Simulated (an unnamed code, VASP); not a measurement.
## Co in VASP and in the unnamed code

File INCAR:

```
SYSTEM = Co
ALGO     = Normal         ! electronic algorithm
EDIFF    = 1E-6           ! SCF threshold, eV
ENCUT    = 690            ! plane-wave cutoff, eV
GGA      = RE             ! functional
GGA_COMPAT= .FALSE.      
ISIF     = 2              ! what is computed and relaxed
ISMEAR   = -1             ! smearing method
ISPIN    = 2              ! spin polarisation
LASPH    = .TRUE.         ! aspherical terms in the spheres
LCHARG   = .FALSE.        ! write CHGCAR
LMAXMIX  = 4              ! l up to which the mixer works
LORBIT   = 11             ! projections on sites
LREAL    = .FALSE.        ! projectors in reciprocal space
LWAVE    = .FALSE.        ! write WAVECAR
MAGMOM   = -1.699 -1.699  ! initial moments
NBANDS   = 28             ! bands
NELM     = 200            ! most SCF steps
PREC     = Accurate       ! precision mode
SIGMA    = 0.05           ! smearing width, eV
```

File KPOINTS:

```
k-points
0
G
  14 14 10
  0 0 0
```

Contents of POSCAR:

```
Co
1.0
    2.4569586802      0.0000000000      0.0000000000
    0.0000000000      2.4569586802      0.0000000000
    0.0000000000      0.0000000000      3.4727753544
Co
2
Direct
    0.0000000000      0.0000000000      0.0000000000
    0.5000000000      0.5000000000      0.5000000000
```

Input for the unnamed code:

```yaml
crystal:
  lattice:
    - [2.4569586802, 0.0, 0.0]
    - [0.0, 2.4569586802, 0.0]
    - [0.0, 0.0, 3.4727753544]
  atoms:
    - { symbol: Co, position: [0.0, 0.0, 0.0], spin: -1.699 }
    - { symbol: Co, position: [0.5, 0.5, 0.5], spin: -1.699 }
hamiltonian:
  xc: revpbe
  pseudopotentials:
    kind: paw
    paw:
      Co: "pseudopotentials/Co.paw"
basis:
  ecutwfc: 420
  fft_grid_basis: typed
kpoints:
  mp_grid: { grid: [14, 14, 10], shift: [0, 0, 0] }
magnetization:
  spin_polarized: true
scf:
  occupations: { method: fermi_dirac, width: 0.05 }
  lower_state_search: "off"
output:
  stress: true
```

Alike in both runs: task single point; functional revPBE; k mesh 14 × 14 × 10; occupations fermi-dirac, width 0.05 eV; collinear spin.

|  | VASP | unnamed code |
| --- | --- | --- |
| version | VASP 6.6.1 | unnamed code |
| potentials or method | VASP PAW PBE potentials, release 64 (Co_sv) | plane waves (420 eV) with PAW, scalar-relativistic |
| plane-wave cutoff (eV) | 690 | 420 |
| valence electrons in the cell | 34 | 34 |

The unnamed code gave:

* pressure (GPa): 13.7
* net moment per atom (μB): 1.62
* size of the moment on the site where the two differ most (μB): 1.69

Problem. Which values does VASP return?

Solution. Pressure (GPa): 12.1; net moment per atom (μB): 1.62; size of the moment on the site where the two differ most (μB): 1.69.

VASP's potentials were made for PBE, not for revPBE. Site moments also hang on the region over which each program counts them. The functional is the same, so the differences come from potentials, cutoffs and numerics.

Time and hardware:

|  | VASP | unnamed code |
| --- | --- | --- |
| wall time | not given | 9 s |
| run on | 1 core | 2 threads |
| processor | Intel Xeon Platinum 8259CL (Skylake/Cascade Lake) | Arm Neoverse V2 |
| launch command | `mpirun -np 1 vasp_std > vasp.out` | `dft run input.yaml --threads 2 --pin off --max-ram 5120MiB --backend cpu --events-out ev --progress --plain --runs-dir out` |

Each run was timed once on a host shared with other jobs, which can slow it. A time includes anything else that the run computed. The unnamed code was a development build.
